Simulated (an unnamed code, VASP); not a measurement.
BAs: VASP beside the unnamed code

```
B As
1.0
     2.12755    0.00000    0.00000
     0.00000    3.17406    0.00000
     0.00000    0.00000    4.95098
B As
1 1
Cartesian
  0.0000 1.5870 0.0000
  1.0638 1.5870 2.4755
```

Alike in both runs: task relaxation of cell and atoms; functional RPBE; dispersion D4; k mesh 12 × 8 × 6; occupations fermi-dirac, width 0.05 eV; no spin polarisation.

|  | VASP | unnamed code |
| --- | --- | --- |
| version | VASP 6.6.1 | unnamed code |
| potentials or method | VASP PAW PBE potentials, release 64 (B, As_d) | unnamed-code PAW |
| plane-wave cutoff (eV) | 560 | 420 |
| valence electrons in the cell | 18 | 18 |

The unnamed code gave:

```
gap on the k mesh at the Fermi level, each at its own relaxed structure (eV)  : none
relaxed volume (Å³/atom)                                                      : 13.93
relaxed length of the cell vector where the two differ most in proportion (Å) : 4.274
```

Task: Which values does VASP return?

Result: gap on the k mesh at the Fermi level, each at its own relaxed structure (eV): none; relaxed volume (Å³/atom): 12.28; relaxed length of the cell vector where the two differ most in proportion (Å): 3.125.

VASP's potentials were made for PBE, not for RPBE. A gap of «none» marks a metal or a gap that the smearing closes. One of these differences is far larger than is usual between the two programs; its cause wasn't traced.

Noted on VASP's run: the volume moved by over 15 %. Noted on the unnamed code's run: the volume moved by over 15 %; the plane-wave basis is chosen anew once the cell has moved, so the energies of steps on either side of that aren't comparable.

Time and hardware:

|  | VASP | unnamed code |
| --- | --- | --- |
| wall time | not given | 50 s |
| run on | 1 core | 2 threads |
| processor | Intel Xeon Platinum 8259CL (Skylake/Cascade Lake) | Arm Neoverse V1 |
| launch command | `mpirun -np 1 vasp_std > vasp.out` | `dft run input.yaml --threads 2 --pin off --max-ram 5632MiB --backend cpu --events-out ev --progress --plain --runs-dir out` |

Each run was timed once on a host shared with other jobs, which can slow it. The unnamed code's time covers its whole relaxation, of 21 steps. The unnamed code was a development build. These times show the scale of the cost.
